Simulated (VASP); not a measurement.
# VO2 (P4_2/mnm) in VASP: notebook, part 2 of 2

VASP 6.6.1. Earlier steps stand in the parts before.

## 3. Single point, revPBE, collinear spin, ferromagnetic start

This run uses another cell than the first one, of 10.12 Å³/atom.

INCAR reads:

```
SYSTEM = VO2
PREC = Accurate
ENCUT = 600
EDIFF = 1E-6
ISMEAR = -1
SIGMA = 0.05
LREAL = .False.
LASPH = .True.
NELM = 200
ALGO = Normal
ISIF = 2
LWAVE = .False.
LCHARG = .False.
ISPIN = 2
MAGMOM = 2 2 0 0 0 0
LORBIT = 11
LMAXMIX = 4
GGA = RE
NBANDS = 38
GGA_COMPAT = .False.
```

KPOINTS reads:

```
Automatic mesh
0
Gamma
  6 6 9
  0 0 0
```

POSCAR reads:

```
VO2
1.0
    4.6127573686      0.0000000000      0.0000000000
    0.0000000000      4.6127573686      0.0000000000
    0.0000000000      0.0000000000      2.8534514366
V O
2 4
Direct
    0.5000000000      0.5000000000      0.5000000000
    0.0000000000      0.0000000000      0.0000000000
    0.1992729284      0.8007270716      0.5000000000
    0.8007270716      0.1992729284      0.5000000000
    0.6992729284      0.6992729284      0.0000000000
    0.3007270716      0.3007270716      0.0000000000
```

Potentials or basis: VASP PAW PBE potentials, release 64 (V_sv, O).

Command:

```sh
$ cat potpaw_PBE.64/V_sv/POTCAR potpaw_PBE.64/O/POTCAR > POTCAR
$ mpirun -np 1 vasp_std > vasp.out
```

OUTCAR:

```text
SYSTEM = VO2
   PREC = Accurate
   ENCUT = 600
   EDIFF = 1E-6
   ISMEAR = -1
   LREAL = .False.
   LASPH = .True.
   NELM = 200
   ISIF = 2
   ISPIN = 2
   LORBIT = 11
   GGA = RE

 ion  position               nearest neighbor table
   1  0.500  0.500  0.500-   5 1.93   6 1.93   5 1.93   6 1.93   3 1.96   4 1.96
   2  0.000  0.000  0.000-   3 1.93   4 1.93   3 1.93   4 1.93   5 1.96   6 1.96
   3  0.199  0.801  0.500-   2 1.93   2 1.93   1 1.96
   4  0.801  0.199  0.500-   2 1.93   2 1.93   1 1.96
   5  0.699  0.699  0.000-   1 1.93   1 1.93   2 1.96
   6  0.301  0.301  0.000-   1 1.93   1 1.93   2 1.96

  LATTYP: Found a simple tetragonal cell.
 ALAT       =     4.6127573686
 C/A-ratio  =     0.6185999411

  Lattice vectors:

 A1 = (   4.6127573686,   0.0000000000,   0.0000000000)
 A2 = (   0.0000000000,   4.6127573686,   0.0000000000)
 A3 = (   0.0000000000,   0.0000000000,   2.8534514366)

Analysis of symmetry for initial positions (statically):
=====================================================================
 Subroutine PRICEL returns:
 Original cell was already a primitive cell.

 Routine SETGRP: Setting up the symmetry group for a
 simple tetragonal supercell.

 Subroutine GETGRP returns: Found 16 space group operations
 (whereof  8 operations were pure point group operations)
 out of a pool of 16 trial point group operations.

The static configuration has the point symmetry D_2h.
 The point group associated with its full space group is D_4h.

Analysis of symmetry for dynamics (positions and initial velocities):
=====================================================================
 Subroutine PRICEL returns:
 Original cell was already a primitive cell.

 Routine SETGRP: Setting up the symmetry group for a
 simple tetragonal supercell.

 Subroutine GETGRP returns: Found 16 space group operations
 (whereof  8 operations were pure point group operations)
 out of a pool of 16 trial point group operations.

[... 179 lines left out ...]
 spin component 1

 k-point     1 :       0.0000    0.0000    0.0000
  band No.  band energies     occupation
      1     -60.1519      1.00000
      2     -60.1442      1.00000
      3     -33.9176      1.00000
      4     -33.9176      1.00000
      5     -33.8466      1.00000
      6     -33.8427      1.00000
[... 949 lines left out ...]
     36      16.2187      0.00000
     37      19.5145      0.00000

 [... further k-points ...]

 spin component 2

 k-point     1 :       0.0000    0.0000    0.0000
  band No.  band energies     occupation
      1     -59.0231      1.00000
      2     -59.0149      1.00000
      3     -32.7905      1.00000
      4     -32.7905      1.00000
      5     -32.7551      1.00000
      6     -32.7376      1.00000
[... 949 lines left out ...]
     36      16.3403      0.00000
     37      19.8234      0.00000

 [... further k-points ...]

 [bands above 37 left out]

------------------------ aborting loop because EDIFF is reached ----------------------------------------

  FORCE on cell =-STRESS in cart. coord.  units (eV):
  Direction    XX          YY          ZZ          XY          YZ          ZX
  --------------------------------------------------------------------------------------
  -------------------------------------------------------------------------------------
  Total        0.1409416      0.1409416      0.2751951      0.0000000      0.0000000      0.0000000
  in kB        3.7192719      3.7192719      7.2620544      0.0000000      0.0000000      0.0000000
  external PRESSURE =       4.9001994 kB  Pullay stress =       0.0000000 kB

 VOLUME and BASIS-vectors are now :
 -----------------------------------------------------------------------------
  energy-cutoff  :      600.00
  volume of cell :       60.71
      direct lattice vectors                 reciprocal lattice vectors
     4.612757369  0.000000000  0.000000000     0.216790072  0.000000000  0.000000000
     0.000000000  4.612757369  0.000000000     0.000000000  0.216790072  0.000000000
     0.000000000  0.000000000  2.853451437     0.000000000  0.000000000  0.350452784

 POSITION                                       TOTAL-FORCE (eV/Angst)
 -----------------------------------------------------------------------------------
      2.30638      2.30638      1.42673         0.000000      0.000000      0.000000
      0.00000      0.00000      0.00000         0.000000      0.000000      0.000000
      0.91920      3.69356      1.42673         0.021852     -0.021852      0.000000
      3.69356      0.91920      1.42673        -0.021852      0.021852      0.000000
      3.22558      3.22558      0.00000         0.021852      0.021852     -0.000000
      1.38718      1.38718      0.00000        -0.021852     -0.021852      0.000000
 -----------------------------------------------------------------------------------
    total drift:                                0.000000     -0.000000     -0.000000

  FREE ENERGIE OF THE ION-ELECTRON SYSTEM (eV)
  ---------------------------------------------------
  free  energy   TOTEN  =       -49.7422355814 eV

  energy  without entropy=      -49.7184475191  energy(sigma->0) =      -49.73034155

 total charge

# of ion       s       p       d       tot
------------------------------------------
    1        2.274   6.320   2.877  11.471
    2        2.274   6.320   2.877  11.471
    3        1.572   3.473   0.000   5.045
    4        1.572   3.473   0.000   5.045
    5        1.572   3.473   0.000   5.045
    6        1.572   3.473   0.000   5.045
--------------------------------------------------
tot         10.835  26.533   5.754  43.122

 magnetization (x)

# of ion       s       p       d       tot
------------------------------------------
    1        0.014   0.012   1.044   1.070
    2        0.014   0.012   1.044   1.070
    3       -0.002  -0.061   0.000  -0.063
    4       -0.002  -0.061   0.000  -0.063
    5       -0.002  -0.061   0.000  -0.063
    6       -0.002  -0.061   0.000  -0.063
--------------------------------------------------
tot          0.018  -0.220   2.088   1.886
```

stdout:

```text
POSCAR found type information on POSCAR V O
 POSCAR found :  2 types and       6 ions
 scaLAPACK will be used
 -----------------------------------------------------------------------------
|                                                                             |
|                                                                             |
|     You enforced a specific xc type in the INCAR file but a different       |
|     I HOPE YOU KNOW WHAT YOU ARE DOING!                                     |
|                                                                             |
 -----------------------------------------------------------------------------

 LDA part: xc-table for (Slater+PW92), standard interpolation
 POSCAR, INCAR and KPOINTS ok, starting setup
 FFT: planning ... GRIDC
 FFT: planning ... GRID_SOFT
 FFT: planning ... GRID
 WAVECAR not read
 entering main loop
```

Run time: 7.7 min. Hardware: 1 thread of Oxide Virtual Turin-like, shared host; peak memory 0.31 GiB.

What came out:

- Free energy: -49.7422 eV
- Pressure: 0.5 GPa
- Largest force: 0.031 eV/Å
- Band gap on the k mesh: zero (filled and empty bands overlap)
- Net moment: 2.00 μB per cell
- Site moments: V +1.07; O -0.06 μB
- Valence electrons inside the program's atomic spheres: V 11.47; O 5.04

Forces on the atoms (eV/Å):
```
V    0.000  0.000  0.000
V    0.000  0.000  0.000
O    0.022 -0.022  0.000
O   -0.022  0.022  0.000
O    0.022  0.022  0.000
O   -0.022 -0.022  0.000
```

Caveat: the PAW data sets were made with another functional, which shifts forces and pressure a little; semilocal functionals often make such compounds metallic where correlation or magnetic order opens a gap, which also shifts bond lengths.
